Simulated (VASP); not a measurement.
# PtSO in VASP: further runs

The runs below take PtSO through single point, with r2SCAN.

Everything below comes from runs of VASP 6.6.1. Logs are shortened: lines on timing, memory, paths and dates and some standing lists are left out, and cuts for length are marked.

### 1 The cell of the first run

The cell holds a slab with vacuum, 3 atoms: a = 3.343 Å, b = 3.343 Å, c = 29.108 Å, α = 90.00°, β = 90.00°, γ = 120.00°.

### 2 Single point, r2SCAN

File POSCAR:

```
PtSO
1.0
    3.3429149168      0.0000000000      0.0000000000
   -1.6714574584      2.8950492407      0.0000000000
    0.0000000000      0.0000000000     29.1078253048
Pt O S
1 1 1
Direct
    0.0000000000      0.0000000000      0.3119033094
    0.3333333333      0.6666666667      0.3450409456
    0.6666666667      0.3333333333      0.2706413587
```

File INCAR.step1:

```
SYSTEM = PtSO
  PREC = Accurate
  ENCUT = 520
  ISMEAR = -1
  SIGMA = 0.02
  LREAL = .FALSE.
  LASPH = .TRUE.
  NELM = 100
  LDIPOL = .TRUE.
  IDIPOL = 3
  DIPOL = 0.5 0.5 0.309
  NBANDS = 18
  GGA = PE
  ALGO = Normal
  EDIFF = 1E-4
  LWAVE = .TRUE.
  LCHARG = .FALSE.
```

File INCAR.step2:

```
SYSTEM = PtSO
  PREC = Accurate
  ENCUT = 520
  EDIFF = 1E-7
  ISMEAR = -1
  SIGMA = 0.02
  LREAL = .FALSE.
  LASPH = .TRUE.
  NELM = 100
  ALGO = Normal
  ISIF = 2
  LWAVE = .FALSE.
  LCHARG = .TRUE.
  LDIPOL = .TRUE.
  IDIPOL = 3
  DIPOL = 0.5 0.5 0.309
  METAGGA = R2SCAN
  LMIXTAU = .TRUE.
  LELF = .TRUE.
  LVHAR = .TRUE.
  LVACPOTAV = .TRUE.
  NBANDS = 18
  ISTART = 1
```

File KPOINTS:

```
Automatic mesh
0
G
  12 12 1
  0 0 0
```

Potentials or basis: VASP PAW PBE potentials, release 64 (Pt, O, S).

Command:

```console
> cat potpaw_PBE.64/Pt/POTCAR potpaw_PBE.64/O/POTCAR potpaw_PBE.64/S/POTCAR > POTCAR
> cp INCAR.step1 INCAR
> mpirun -np 1 vasp_std > vasp.out
> cp INCAR.step2 INCAR
> mpirun -np 1 vasp_std > vasp.out
```

OUTCAR:

```text
SYSTEM = PtSO
   PREC = Accurate
   ENCUT = 520
   EDIFF = 1E-7
   ISMEAR = -1
   LREAL = .FALSE.
   LASPH = .TRUE.
   NELM = 100
   ISIF = 2
   METAGGA = R2SCAN
   ISTART = 1

 ion  position               nearest neighbor table
   1  0.000  0.000  0.312-   2 2.16   2 2.16   2 2.16   3 2.27   3 2.27   3 2.27
   2  0.333  0.667  0.345-   1 2.16   1 2.16   1 2.16
   3  0.667  0.333  0.271-   1 2.27   1 2.27   1 2.27

  LATTYP: Found a hexagonal cell.
 ALAT       =     3.3429149168
 C/A-ratio  =     8.7073186214

  Lattice vectors:

 A1 = (   3.3429149168,   0.0000000000,   0.0000000000)
 A2 = (  -1.6714574584,   2.8950492407,   0.0000000000)
 A3 = (   0.0000000000,   0.0000000000,  29.1078253048)

Analysis of symmetry for initial positions (statically):
=====================================================================
 Subroutine PRICEL returns:
 Original cell was already a primitive cell.

 Routine SETGRP: Setting up the symmetry group for a
 hexagonal supercell.

 Subroutine GETGRP returns: Found  6 space group operations
 (whereof  6 operations were pure point group operations)
 out of a pool of 24 trial point group operations.

The static configuration has the point symmetry C_3v.

Analysis of symmetry for dynamics (positions and initial velocities):
=====================================================================
 Subroutine PRICEL returns:
 Original cell was already a primitive cell.

 Routine SETGRP: Setting up the symmetry group for a
 hexagonal supercell.

 Subroutine GETGRP returns: Found  6 space group operations
 (whereof  6 operations were pure point group operations)
 out of a pool of 24 trial point group operations.

The dynamic configuration has the point symmetry C_3v.

 Subroutine INISYM returns: Found  6 space group operations
 (whereof  6 operations are pure point group operations),
 and found     1 'primitive' translations

----------------------------------------------------------------------------------------

                                     Primitive cell

  volume of cell :     281.7027

  direct lattice vectors                    reciprocal lattice vectors
     3.342914917  0.000000000  0.000000000     0.299140129  0.172708634  0.000000000
    -1.671457458  2.895049241  0.000000000     0.000000000  0.345417268  0.000000000
     0.000000000  0.000000000 29.107825305     0.000000000  0.000000000  0.034355023

  length of vectors
     3.342914917  3.342914917 29.107825305     0.345417268  0.345417268  0.034355023

[... 82 lines left out ...]
   ISIF   =      2    stress and relaxation
   ISYM   =      2    0-nonsym 1-usesym 2-fastsym
   POTIM  = 0.5000    time-step for ionic-motion
   TEBEG  =    0.0;   TEEND  =   0.0 temperature during run
   PSTRESS=    0.0 pullay stress
   NELECT =      22.0000    total number of electrons
   NUPDOWN=      -1.0000    fix difference up-down
   EMIN   =  10.00;   EMAX   =-10.00  energy-range for DOS
   EFERMI =   0.00;   METHOD = LEGACY
   ISMEAR =    -1;   SIGMA  =   0.02  broadening in eV -4-tet -1-fermi 0-gaus
   EFERMI_NEDOS =   21; number of points for ismear=-14 and -15
   IALGO  =     38    algorithm
   IMIX   =      4    mixing-type and parameters
     AMIX     =   0.40;   BMIX     =  1.00
     AMIX_MAG =   1.60;   BMIX_MAG =  1.00
  volume/ion in A,a.u.               =      93.90       633.67
  Fermi-wavevector in a.u.,A,eV,Ry     =   0.699765  1.322364  6.662374  0.489671
  Thomas-Fermi vector in A             =   1.783733
   LORBIT       =      0    0 simple, 1 ext, 2 COOP (PROOUT), +10 PAW based schemes
   METAGGA = R2SCAN    functional components
   LHFCALC =     F    Hartree Fock is set to
   AEXX    =    0.0000 exact exchange contribution
   IVDW    =     0    specifies the selected vdW correction
   LEPSILON=     F    determine dielectric tensor
   LRPA    =     F    only Hartree local field effects (RPA)
 non-spin polarized calculation
  energy-cutoff  :      520.00
  volume of cell :      281.70
 maximum number of plane-waves:      7645
 NGX is ok and might be reduce to    28
   NGX = 13   NGY = 13   NGZ =109

 number of electron      21.9999998 magnetization

 dipolmoment           0.000000      0.000000      0.122863 electrons x Angstroem

 Free energy of the ion-electron system (eV)
  ---------------------------------------------------
  ext. energy  EPLUGINS =         0.00000000
  ---------------------------------------------------
  free energy    TOTEN  =       -66.60807485 eV

  energy without entropy =      -66.60807485  energy(sigma->0) =      -66.60807485

 E-fermi :  -4.5407     XC(G=0):  -2.0950

 val. band max:       -5.0171024802   @ k =   0.1667  -0.0000   0.0000
 cond. band min:      -3.5201970666   @ k =   0.3333   0.3333   0.0000
 fundamental gap:      1.4969054135
 Fermi energy:        -4.5407186460

 k-point     1 :       0.0000    0.0000    0.0000
  band No.  band energies     occupation
      1     -23.4920      2.00000
      2     -19.5190      2.00000
      3     -11.5109      2.00000
      4     -11.5109      2.00000
      5     -11.0468      2.00000
      6      -8.1444      2.00000
[... 376 lines left out ...]
      5     -10.1474      2.00000
      6      -9.1002      2.00000
[... 10 lines left out ...]
     17       6.0442      0.00000
     18       6.8407      0.00000

------------------------ aborting loop because EDIFF is reached ----------------------------------------

 vacuum level on the upper side and lower side of the slab       (xc-potential included)         0.726        -0.786

  FORCE on cell =-STRESS in cart. coord.  units (eV):
  Direction    XX          YY          ZZ          XY          YZ          ZX
  --------------------------------------------------------------------------------------
  -------------------------------------------------------------------------------------
  Total        0.1602642      0.1602642      0.0422597      0.0000000      0.0000000      0.0000000
  in kB        0.9114987      0.9114987      0.2403509      0.0000000      0.0000000      0.0000000
  external PRESSURE =       0.6877828 kB  Pullay stress =       0.0000000 kB

 VOLUME and BASIS-vectors are now :
 -----------------------------------------------------------------------------
  energy-cutoff  :      520.00
  volume of cell :      281.70
      direct lattice vectors                 reciprocal lattice vectors
     3.342914917  0.000000000  0.000000000     0.299140129  0.172708634  0.000000000
    -1.671457458  2.895049241  0.000000000     0.000000000  0.345417268  0.000000000
     0.000000000  0.000000000 29.107825305     0.000000000  0.000000000  0.034355023

 POSITION                                       TOTAL-FORCE (eV/Angst)
 -----------------------------------------------------------------------------------
      0.00000      0.00000      9.07883         0.000000     -0.000000     -0.052364
     -0.00000      1.93003     10.04339        -0.000000     -0.000000      0.063188
      1.67146      0.96502      7.87778        -0.000000      0.000000     -0.010824
 -----------------------------------------------------------------------------------
    total drift:                                0.000000     -0.000000     -0.000391

  FREE ENERGIE OF THE ION-ELECTRON SYSTEM (eV)
  ---------------------------------------------------
  free  energy   TOTEN  =       -66.6080748455 eV

  energy  without entropy=      -66.6080748455  energy(sigma->0) =      -66.60807485

 vacuum level on the upper side and lower side of the slab         3.099         0.801
```

It took 6.9 min on 1 thread of AMD EPYC 9R45 (Zen 5), shared host; peak memory 0.49 GiB.

Results:

* Free energy: -66.6081 eV
* Largest force: 0.063 eV/Å
* Band gap on the k mesh: 1.50 eV (least direct gap 1.88 eV)
* Ionisation potential of the upper face: 8.12 eV

Forces on the atoms (eV/Å):
```
Pt   0.000  0.000 -0.052
O    0.000  0.000  0.063
S    0.000  0.000 -0.011
```

Caveat: the PAW data sets were made with another functional, which shifts forces and pressure a little; spin-orbit coupling is left out, which moves the levels of the heavy elements.

### 3 Single point, r2SCAN

POSCAR is that of step 2.

File INCAR.step1:

```
PREC = Accurate
ENCUT = 520
ISMEAR = 0
SIGMA = 0.01
LREAL = False
LASPH = True
NELM = 80
LDIPOL = True
IDIPOL = 3
DIPOL = 0.5 0.5 0.309
NBANDS = 18
GGA = PE
ALGO = Normal
EDIFF = 1E-4
LWAVE = True
LCHARG = False
```

File INCAR.step2:

```
PREC = Accurate
ENCUT = 520
EDIFF = 1E-7
ISMEAR = 0
SIGMA = 0.01
LREAL = False
LASPH = True
NELM = 80
ALGO = Normal
ISIF = 2
LWAVE = False
LCHARG = False
LDIPOL = True
IDIPOL = 3
DIPOL = 0.5 0.5 0.309
METAGGA = R2SCAN
LMIXTAU = True
NBANDS = 18
ISTART = 1
```

File KPOINTS:

```
regular mesh
0
Gamma
  12 12 1
```

Potentials or basis: VASP PAW PBE potentials, release 64 (Pt, O, S).

Command:

```console
> cat potpaw_PBE.64/Pt/POTCAR potpaw_PBE.64/O/POTCAR potpaw_PBE.64/S/POTCAR > POTCAR
> cp INCAR.step1 INCAR
> mpirun -np 1 vasp_std > vasp.out
> cp INCAR.step2 INCAR
> mpirun -np 1 vasp_std > vasp.out
```

It took 7 min on 1 thread of AMD EPYC 9R45 (Zen 5), shared host; peak memory 0.49 GiB.

It converged, with:

| Item | Value |
| --- | --- |
| Free energy | -66.6081 eV |
| Largest force | 0.063 eV/Å |
| Band gap on the k mesh | 1.50 eV (least direct gap 1.88 eV) |

Forces in eV/Å, atoms in the order of the input:
```
Pt   0.000  0.000 -0.052
O    0.000  0.000  0.063
S    0.000  0.000 -0.011
```

Levels at points of the mesh, in eV from the valence-band top:
```csv
k point,band 8,band 9,band 10,band 11,band 12,band 13,band 14,band 15
"(0.00, 0.00, 0.00)",-1.61,-1.05,-1.05,-0.36,3.60,3.60,5.34,6.06
"(0.50, 0.00, 0.00)",-2.53,-2.14,-1.83,-1.15,2.66,3.26,6.42,7.92
```

Caveat: the PAW data sets were made with another functional, which shifts forces and pressure a little; spin-orbit coupling is left out, which moves the levels of the heavy elements.
